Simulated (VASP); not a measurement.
Wanted: the native input for a VASP 6.6.1 run.

- Task: relaxation of cell and atoms
- Functional: PBEsol
- Potentials or basis: VASP PAW PBE potentials, release 64 (Ta_pv, N)
- Cutoff: 600 eV
- k mesh: 10 × 10 × 10
- Occupations: fermi-dirac, width 0.15 eV
- Spin: no spin polarisation
- Dipole correction: no
- Further INCAR settings: ALGO = Fast; EDIFF = 1e-06; IBRION = 2; EDIFFG = -0.001; NSW = 80; ISIF = 3

The structure of Ta4N5 lies in POSCAR:

```
Ta4N5
1.0
   -3.4127997727      3.4127997727      2.1268887575
    3.4127997727     -3.4127997727      2.1268887575
    3.4127997727      3.4127997727     -2.1268887575
Ta N
4 5
Direct
    0.7843847853      0.6048724998      0.3892572851
    0.3951275002      0.7843847853      0.1795122855
    0.6048724998      0.2156152147      0.8204877145
    0.2156152147      0.3951275002      0.6107427149
    0.5000000000      0.5000000000      0.0000000000
    0.9081725665      0.3059167658      0.2140893323
    0.6940832342      0.9081725665      0.6022558007
    0.3059167658      0.0918274335      0.3977441993
    0.0918274335      0.6940832342      0.7859106677
```

One way to write it, as run:

INCAR

```
  PREC = Accurate
  ENCUT = 600
  EDIFF = 1E-6
  ISMEAR = -1
  SIGMA = 0.15
  LREAL = False
  LASPH = True
  NELM = 60
  ALGO = Fast
  ISIF = 3
  LWAVE = False
  LCHARG = False
  GGA = PS
  IBRION = 2
  NSW = 80
  EDIFFG = -0.001
```

KPOINTS

```
Automatic mesh
0
Gamma
  10 10 10
```

Potentials or basis: VASP PAW PBE potentials, release 64 (Ta_pv, N).

Run with:

```bash
$ cat potpaw_PBE.64/Ta_pv/POTCAR potpaw_PBE.64/N/POTCAR > POTCAR
$ mpirun -np 1 vasp_std > vasp.out
```

Results of the run:

The relaxed volume is 11.04 Å³/atom. The relaxed cell is a = 5.278 Å, b = 5.278 Å, c = 5.278 Å, α = 99.37°, β = 99.37°, γ = 132.41°, the space group after relaxing (to 0.1 Å) is I4/m (No. 87) and the energy gained by relaxing is 0.1 meV/atom. The ionic steps are 18 and the pressure after relaxing is 0.0 GPa. The band gap on the k mesh is zero (an odd number of electrons rules out a gap without spin polarisation).

Caveat: the PAW data sets were made with another functional, which shifts forces and pressure a little; spin-orbit coupling is left out, which moves the levels of the heavy elements; an odd number of electrons without spin polarisation forces a metal; a magnetic or distorted state may lie lower.

Wall time 78 min on 1 thread of Oxide Virtual Turin-like Processor, on a shared host, peak memory 0.62 GiB.
